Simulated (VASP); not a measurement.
# PbS (C2/m) in VASP: single point with LDA

Aim: the single point of PbS with LDA.

Program: VASP 6.6.1. These are calculated values, not measurements. Logs are shortened: lines on timing, memory, paths and dates and some standing lists are left out, and cuts for length are marked.

## 1. The cell of the first run

The typed cell holds 4 atoms: a = 4.199 Å, b = 4.199 Å, c = 5.955 Å, α = 90.03°, β = 90.03°, γ = 90.00°.

## 2. Single point, LDA

INCAR reads:

```
SYSTEM = PbS
PREC = Accurate ; ENCUT = 520
EDIFF = 1E-6 ; ISMEAR = 0
SIGMA = 0.01 ; LREAL = .False.
LASPH = .True. ; NELM = 60
ALGO = Normal ; ISIF = 2
LWAVE = .False. ; LCHARG = .False.
NBANDS = 28
```

KPOINTS reads:

```
Automatic mesh
0
Gamma
  2 2 2
  0 0 0
```

POSCAR reads:

```
PbS
1.0
    2.9546766125     -2.9689065328      0.2885572983
    2.9546766125      2.9689065328      0.2885572983
   -0.5836033582      0.0000000000      5.9261748063
Pb S
2 2
Direct
    0.7499848290      0.7499848290      0.7500022824
    0.2500151710      0.2500151710      0.2499977176
    0.2500755424      0.2500755424      0.7500279570
    0.7499244576      0.7499244576      0.2499720430
```

Potentials or basis: VASP PAW LDA potentials, release 64 (Pb_d, S).

Run with:

```sh
> cat potpaw_LDA.64/Pb_d/POTCAR potpaw_LDA.64/S/POTCAR > POTCAR
> mpirun -np 1 vasp_std > vasp.out
```

OUTCAR:

```text
SYSTEM = PbS
   PREC = Accurate
   ENCUT = 520
   EDIFF = 1E-6
   ISMEAR = 0
   LREAL = .False.
   LASPH = .True.
   NELM = 60
   ISIF = 2

 ion  position               nearest neighbor table
   1  0.750  0.750  0.750-   3 2.97   3 2.97   3 2.97   3 2.97   4 2.98   4 2.98
   2  0.250  0.250  0.250-   4 2.97   4 2.97   4 2.97   4 2.97   3 2.98   3 2.98
   3  0.250  0.250  0.750-   1 2.97   1 2.97   1 2.97   1 2.97   2 2.98   2 2.98
   4  0.750  0.750  0.250-   2 2.97   2 2.97   2 2.97   2 2.97   1 2.98   1 2.98

  LATTYP: Found a base centered monoclinic cell.
 ALAT       =     5.9374672037
 B/A-ratio  =     1.0000582507
 C/A-ratio  =     1.0029262619
 COS(beta)  =    -0.0008099292

  Lattice vectors:

 A1 = (   2.9546766125,  -2.9689065328,   0.2885572983)
 A2 = (   2.9546766125,   2.9689065328,   0.2885572983)
 A3 = (  -0.5836033582,   0.0000000000,   5.9261748063)

Analysis of symmetry for initial positions (statically):
=====================================================================
 Subroutine PRICEL returns:
 Original cell was already a primitive cell.

 Routine SETGRP: Setting up the symmetry group for a
 base centered monoclinic supercell.

 Subroutine GETGRP returns: Found  4 space group operations
 (whereof  4 operations were pure point group operations)
 out of a pool of  4 trial point group operations.

The static configuration has the point symmetry C_2h.

Analysis of symmetry for dynamics (positions and initial velocities):
=====================================================================
 Subroutine PRICEL returns:
 Original cell was already a primitive cell.

 Routine SETGRP: Setting up the symmetry group for a
 base centered monoclinic supercell.

 Subroutine GETGRP returns: Found  4 space group operations
 (whereof  4 operations were pure point group operations)
 out of a pool of  4 trial point group operations.

The dynamic configuration has the point symmetry C_2h.

 Subroutine INISYM returns: Found  4 space group operations
 (whereof  4 operations are pure point group operations),
 and found     1 'primitive' translations

----------------------------------------------------------------------------------------

                                     Primitive cell

  volume of cell :     104.9706

  direct lattice vectors                    reciprocal lattice vectors
     2.954676613 -2.968906533  0.288557298     0.167611244 -0.168412173  0.016506176
     2.954676613  2.968906533  0.288557298     0.167611244  0.168412173  0.016506176
    -0.583603358  0.000000000  5.926174806    -0.016322653  0.000000000  0.167135476

  length of vectors
     4.198545605  4.198545605  5.954841788     0.238177755  0.238177755  0.167930629

  position of ions in fractional coordinates (direct lattice)
     0.749984829  0.749984829  0.750002282
     0.250015171  0.250015171  0.249997718
     0.250075542  0.250075542  0.750027957
     0.749924458  0.749924458  0.249972043

  ion indices of the primitive-cell ions
   primitive index   ion index
                 1           1
                 2           2
                 3           3
                 4           4

----------------------------------------------------------------------------------------

 KPOINTS: Automatic mesh

Automatic generation of k-mesh.
 Grid dimensions read from file:
 generate k-points for:    2    2    2

 Generating k-lattice:

  Cartesian coordinates                     Fractional coordinates (reciprocal lattice)
     0.083805622 -0.084206086  0.008253088     0.500000000 -0.000000000  0.000000000
     0.083805622  0.084206086  0.008253088    -0.000000000  0.500000000  0.000000000
    -0.008161327  0.000000000  0.083567738     0.000000000  0.000000000  0.500000000

  Length of vectors
     0.119088877  0.119088877  0.083965315

  Shift w.r.t. Gamma in fractional coordinates (k-lattice)
     0.000000000  0.000000000  0.000000000

 Subroutine IBZKPT returns following result:
 ===========================================

 Found      6 irreducible k-points:

 Following reciprocal coordinates:
            Coordinates               Weight
  0.000000  0.000000  0.000000      1.000000
  0.500000 -0.000000  0.000000      2.000000
  0.500000  0.500000  0.000000      1.000000
 -0.000000 -0.000000  0.500000      1.000000
  0.500000  0.000000  0.500000      2.000000
  0.500000  0.500000  0.500000      1.000000
   k-points           NKPTS =      6   k-points in BZ     NKDIM =      6   number of bands    NBANDS=     28
   number of dos      NEDOS =    301   number of ions     NIONS =      4
   total plane-waves  NPLWV =  49152
   dimension x,y,z NGX =    32 NGY =   32 NGZ =   48
   dimension x,y,z NGXF=    64 NGYF=   64 NGZF=   96
   ions per type =               2   2
   NGX,Y,Z   is equivalent  to a cutoff of  12.67, 12.67, 13.40 a.u.
   NGXF,Y,Z  is equivalent  to a cutoff of  25.34, 25.34, 26.80 a.u.
 SYSTEM =  PbS
   PREC   = accura    normal or accurate (medium, high low for compatibility)
   ISTART =      0    job   : 0-new  1-cont  2-samecut
   ICHARG =      2    charge: 1-file 2-atom 10-const
   ISPIN  =      1    spin polarized calculation?
   LNONCOLLINEAR =      F non collinear calculations
   LSORBIT =      F    spin-orbit coupling
   LASPH  =      T    aspherical Exc in radial PAW
   ENCUT  =  520.0 eV  38.22 Ry    6.18 a.u.   7.81  7.81 11.07*2*pi/ulx,y,z
   NELM   =     60;   NELMIN=  2; NELMDL= -5     # of ELM steps
   EDIFF  = 0.1E-05   stopping-criterion for ELM
   LREAL  =      F    real-space projection
   EDIFFG = 0.1E-04   stopping-criterion for IOM
   NSW    =      0    number of steps for IOM
   IBRION =     -1    ionic relax: 0-MD 1-quasi-New 2-CG
   NFREE  =      0    steps in history (QN), initial steepest desc. (CG)
   ISIF   =      2    stress and relaxation
   ISYM   =      2    0-nonsym 1-usesym 2-fastsym
   POTIM  = 0.5000    time-step for ionic-motion
   TEBEG  =    0.0;   TEEND  =   0.0 temperature during run
   PSTRESS=    0.0 pullay stress
   NELECT =      40.0000    total number of electrons
   NUPDOWN=      -1.0000    fix difference up-down
   EMIN   =  10.00;   EMAX   =-10.00  energy-range for DOS
   EFERMI =   0.00;   METHOD = LEGACY
   ISMEAR =     0;   SIGMA  =   0.01  broadening in eV -4-tet -1-fermi 0-gaus
   EFERMI_NEDOS =   21; number of points for ismear=-14 and -15
   IALGO  =     38    algorithm
   IMIX   =      4    mixing-type and parameters
     AMIX     =   0.40;   BMIX     =  1.00
     AMIX_MAG =   1.60;   BMIX_MAG =  1.00
  volume/ion in A,a.u.               =      26.24       177.09
  Fermi-wavevector in a.u.,A,eV,Ry     =   1.186877  2.242871 19.166200  1.408676
  Thomas-Fermi vector in A             =   2.323040
   LORBIT       =      0    0 simple, 1 ext, 2 COOP (PROOUT), +10 PAW based schemes
   GGA     = CA    functional components
   LHFCALC =     F    Hartree Fock is set to
   AEXX    =    0.0000 exact exchange contribution
   IVDW    =     0    specifies the selected vdW correction
   LEPSILON=     F    determine dielectric tensor
   LRPA    =     F    only Hartree local field effects (RPA)
 non-spin polarized calculation
 Gauss-broadening in eV      SIGMA  =   0.01
  energy-cutoff  :      520.00
  volume of cell :      104.97
 maximum number of plane-waves:      2848
 NGX is ok and might be reduce to    32
   NGX = 15   NGY = 15   NGZ = 23

 number of electron      39.9999995 magnetization

 Free energy of the ion-electron system (eV)
  ---------------------------------------------------
  ext. energy  EPLUGINS =         0.00000000
  ---------------------------------------------------
  free energy    TOTEN  =       -18.20988362 eV

  energy without entropy =      -18.20988362  energy(sigma->0) =      -18.20988362

 E-fermi :   5.7152     XC(G=0):  -9.9783

 val. band max:        5.6727275612   @ k =   0.5000   0.0000   0.5000
 cond. band min:       5.7576266482   @ k =   0.5000   0.0000   0.5000
 fundamental gap:      0.0848990870
 Fermi energy:         5.7152417513

 k-point     1 :       0.0000    0.0000    0.0000
  band No.  band energies     occupation
      1     -11.4580      2.00000
      2     -11.3682      2.00000
      3     -11.3427      2.00000
      4     -11.3341      2.00000
      5     -11.3341      2.00000
      6     -11.3268      2.00000
[... 20 lines left out ...]
     27      11.1321      0.00000
     28      12.2036      0.00000

 k-point     2 :       0.5000   -0.0000    0.0000
  band No.  band energies     occupation
      1     -11.3650      2.00000
      2     -11.3649      2.00000
      3     -11.3426      2.00000
      4     -11.3426      2.00000
      5     -11.3202      2.00000
      6     -11.3202      2.00000
[... 20 lines left out ...]
     27      13.8030      0.00000
     28      13.8045      0.00000

 k-point     3 :       0.5000    0.5000    0.0000
  band No.  band energies     occupation
      1     -11.4645      2.00000
      2     -11.4645      2.00000
      3     -11.3599      2.00000
      4     -11.3599      2.00000
      5     -11.2952      2.00000
      6     -11.2952      2.00000
[... 20 lines left out ...]
     27      11.1470      0.00000
     28      11.1480      0.00000

 k-point     4 :      -0.0000   -0.0000    0.5000
  band No.  band energies     occupation
      1     -11.3730      2.00000
      2     -11.3729      2.00000
      3     -11.3554      2.00000
      4     -11.3554      2.00000
      5     -11.3140      2.00000
      6     -11.3140      2.00000
[... 20 lines left out ...]
     27      10.3663      0.00000
     28      10.3672      0.00000

 k-point     5 :       0.5000    0.0000    0.5000
  band No.  band energies     occupation
      1     -11.3576      2.00000
      2     -11.3574      2.00000
      3     -11.3534      2.00000
      4     -11.3534      2.00000
      5     -11.3338      2.00000
      6     -11.3336      2.00000
[... 20 lines left out ...]
     27      14.0360      0.00000
     28      14.0367      0.00000

 k-point     6 :       0.5000    0.5000    0.5000
  band No.  band energies     occupation
      1     -11.4267      2.00000
      2     -11.4267      2.00000
      3     -11.3180      2.00000
      4     -11.3180      2.00000
      5     -11.3180      2.00000
      6     -11.3180      2.00000
[... 20 lines left out ...]
     27      13.5571      0.00000
     28      13.5573      0.00000

------------------------ aborting loop because EDIFF is reached ----------------------------------------

  FORCE on cell =-STRESS in cart. coord.  units (eV):
  Direction    XX          YY          ZZ          XY          YZ          ZX
  --------------------------------------------------------------------------------------
  -------------------------------------------------------------------------------------
  Total        2.2008869      2.2282638     -0.9288973      0.0000000      0.0000000      0.3246517
  in kB       33.5923569     34.0102126    -14.1778524      0.0000000      0.0000000      4.9551908
  external PRESSURE =      17.8082390 kB  Pullay stress =       0.0000000 kB

 VOLUME and BASIS-vectors are now :
 -----------------------------------------------------------------------------
  energy-cutoff  :      520.00
  volume of cell :      104.97
      direct lattice vectors                 reciprocal lattice vectors
     2.954676613 -2.968906533  0.288557298     0.167611244 -0.168412173  0.016506176
     2.954676613  2.968906533  0.288557298     0.167611244  0.168412173  0.016506176
    -0.583603358  0.000000000  5.926174806    -0.016322653  0.000000000  0.167135476

 POSITION                                       TOTAL-FORCE (eV/Angst)
 -----------------------------------------------------------------------------------
      3.99422      0.00000      4.87747        -0.001248      0.000000      0.002492
      1.33153      0.00000      1.62582         0.001248      0.000000     -0.002492
      1.04007      0.00000      4.58912         0.001646      0.000000      0.007916
      4.28568      0.00000      1.91417        -0.001646      0.000000     -0.007916
 -----------------------------------------------------------------------------------
    total drift:                                0.000000      0.000000     -0.000000

  FREE ENERGIE OF THE ION-ELECTRON SYSTEM (eV)
  ---------------------------------------------------
  free  energy   TOTEN  =       -18.2098836161 eV

  energy  without entropy=      -18.2098836161  energy(sigma->0) =      -18.20988362
```

It took 13 s on 1 thread of Intel Xeon Platinum 8375C at 2.90GHz (Ice Lake), shared host; peak memory 0.18 GiB.

What came out:

- Free energy: -18.2099 eV
- Pressure: 1.8 GPa
- Largest force: 0.008 eV/Å
- Band gap on the k mesh: 0.08 eV

Forces in eV/Å, atoms in the order of the input:
```
Pb  -0.001  0.000  0.002
Pb   0.001  0.000 -0.002
S    0.002  0.000  0.008
S   -0.002  0.000 -0.008
```

Levels at points of the mesh, in eV from the valence-band top:
```
           k point  band 17  band 18  band 19  band 20  band 21  band 22  band 23  band 24
(0.00, 0.00, 0.00)    -3.43    -2.09    -2.09    -2.05     3.61     4.84     4.90     4.90
(0.50, 0.00, 0.00)    -1.80    -1.80    -0.83    -0.82     1.22     1.22     2.16     2.16
(0.50, 0.50, 0.00)    -3.45    -3.45    -3.40    -3.40     3.61     3.61     5.42     5.42
(0.00, 0.00, 0.50)    -2.80    -2.80    -1.76    -1.76     2.24     2.24     4.49     4.49
(0.50, 0.00, 0.50)    -1.66    -1.65     0.00     0.00     0.08     0.09     1.66     1.67
(0.50, 0.50, 0.50)    -4.48    -4.48    -0.95    -0.95     1.89     1.89     4.53     4.53
```

Caveat: the k points lie up to 0.75 Å⁻¹ apart; spin-orbit coupling is left out, which moves the levels of the heavy elements.
